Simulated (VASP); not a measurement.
Wanted: the native input for a VASP 6.6.1 run.

| Quantity | Value |
| --- | --- |
| Task | single point |
| Functional | LDA |
| Potentials or basis | VASP PAW LDA potentials, release 64 (Sn_d, O) |
| Cutoff | 600 eV |
| k mesh | 6 × 6 × 8 |
| Occupations | gaussian, width 0.02 eV |
| Spin | no spin polarisation |
| Dipole correction | no |
| Further INCAR settings | ALGO = Normal; EDIFF = 1e-06; NBANDS = 35 |

The structure of SnO2 lies in POSCAR:

```
SnO2
1.0
    4.7201607206      0.0000000000      0.0000000000
    0.0000000000      4.7201607206      0.0000000000
    0.0000000000      0.0000000000      3.1887079403
Sn O
2 4
Direct
    0.0000000000      0.0000000000      0.0000000000
    0.5000000000      0.5000000000      0.5000000000
    0.3060739818      0.3060739818      0.0000000000
    0.1939260182      0.8060739818      0.5000000000
    0.6939260182      0.6939260182      0.0000000000
    0.8060739818      0.1939260182      0.5000000000
```

One way to write it, as run:

INCAR

```
PREC = Accurate ; ENCUT = 600
EDIFF = 1E-6 ; ISMEAR = 0
SIGMA = 0.02 ; LREAL = F
LASPH = T ; NELM = 120
ALGO = Normal ; ISIF = 2
LWAVE = F ; LCHARG = F
NBANDS = 35 ; GGA_COMPAT = F
```

KPOINTS

```
Automatic mesh
0
Gamma
  6 6 8
```

Potentials or basis: VASP PAW LDA potentials, release 64 (Sn_d, O).

Run with:

```console
$ cat potpaw_LDA.64/Sn_d/POTCAR potpaw_LDA.64/O/POTCAR > POTCAR
$ mpirun -np 1 vasp_std > vasp.out
```

It gave:

| Quantity | Value |
| --- | --- |
| Pressure | 1.2 GPa |
| Largest force | 0.026 eV/Å |
| Band gap on the k mesh | 1.21 eV |

Caveat: spin-orbit coupling is left out, which moves the levels of the heavy elements.

It took 86 s on 1 thread of Intel(R) Xeon(R) Processor (Emerald Rapids) (shared host), peak memory 0.25 GiB.
